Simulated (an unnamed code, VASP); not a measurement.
La3N in VASP and in the unnamed code

INCAR

```
PREC = Accurate ; ENCUT = 600
EDIFF = 1E-6 ; ISMEAR = 0
SIGMA = 0.1 ; LREAL = False
LASPH = True ; NELM = 80
ALGO = Normal ; ISIF = 3
LWAVE = False ; LCHARG = False
GGA = PE ; IBRION = 2
NSW = 90 ; EDIFFG = -0.04
```

KPOINTS

```
regular mesh
0
Gamma
  4 4 2
```

POSCAR

```
La3N
1.0
    4.0460271100      0.0000000000      0.0000000000
    0.0000000000      4.0460271100      0.0000000000
    0.0000000000      0.0000000000      7.7683345300
La N
3 1
Direct
    0.5000000000      0.0000000000      0.1284588100
    0.0000000000      0.5000000000      0.1284588100
    0.5000000000      0.5000000000      0.5286617900
    0.5000000000      0.5000000000      0.0437852700
```

Input for the unnamed code:

```yaml
crystal:
  lattice:
    - [4.04602711, 0.0, 0.0]
    - [0.0, 4.04602711, 0.0]
    - [0.0, 0.0, 7.76833453]
  atoms:
    - { symbol: La, position: [0.5, 0.0, 0.12845881] }
    - { symbol: La, position: [0.0, 0.5, 0.12845881] }
    - { symbol: La, position: [0.5, 0.5, 0.52866179] }
    - { symbol: "N", position: [0.5, 0.5, 0.04378527] }
basis:
  ecutwfc: 420
kpoints:
  mp_grid: { grid: [4, 4, 2] }
hamiltonian:
  xc: pbe
scf:
  occupations: { method: gaussian, width: 0.1 }
  lower_state_search: "off"
output:
  forces: true
  stress: true
  eigenvalues: true
relax:
  adjacent_minimum: "off"
  f_tol: 0.04
  max_steps: 70
  cell: { stress_tol: 0.4 }
```

Alike in both runs: task relaxation of cell and atoms; functional PBE; k mesh 4 × 4 × 2; occupations gaussian, width 0.1 eV; no spin polarisation.

|  | VASP | unnamed code |
| --- | --- | --- |
| version | VASP 6.6.1 | unnamed code |
| potentials or method | VASP PAW PBE potentials, release 64 (La, N) | scalar-relativistic, plane waves, PAW |
| plane-wave cutoff (eV) | 600 | 420 |
| valence electrons in the cell | 38 | 38 |

```tsv
	VASP	unnamed code	unnamed code less VASP
gap on the k mesh at the Fermi level, each at its own relaxed structure (eV)	none	none	-
relaxed volume (Å³/atom)	33.00	36.91	+3.914
relaxed length of the cell vector where the two differ most in proportion (Å)	5.056	6.825	+1.7694
```

A gap of «none» marks a metal or a gap that the smearing closes. One of these differences is far larger than is usual between the two programs; its cause wasn't traced.

The k mesh is coarse, so the values compare programs but aren't converged. Neither program's run includes spin-orbit coupling.

How long it took:

|  | VASP | unnamed code |
| --- | --- | --- |
| wall time | not given | 48 s |
| run on | 1 core | 1 thread |
| processor | AMD EPYC 9R45 (Zen 5) | Arm Neoverse V2 |
| launch command | `mpirun -np 1 vasp_std > vasp.out` | `dft run input.yaml --threads 1 --pin off --max-ram 2560MiB --backend cpu --events-out ev --progress --plain --runs-dir out` |

Each time is that of a single run on a host shared with other jobs, which can slow it. The unnamed code's time covers its whole relaxation, of 12 steps. The unnamed code was a development build. These times show the scale of the cost.
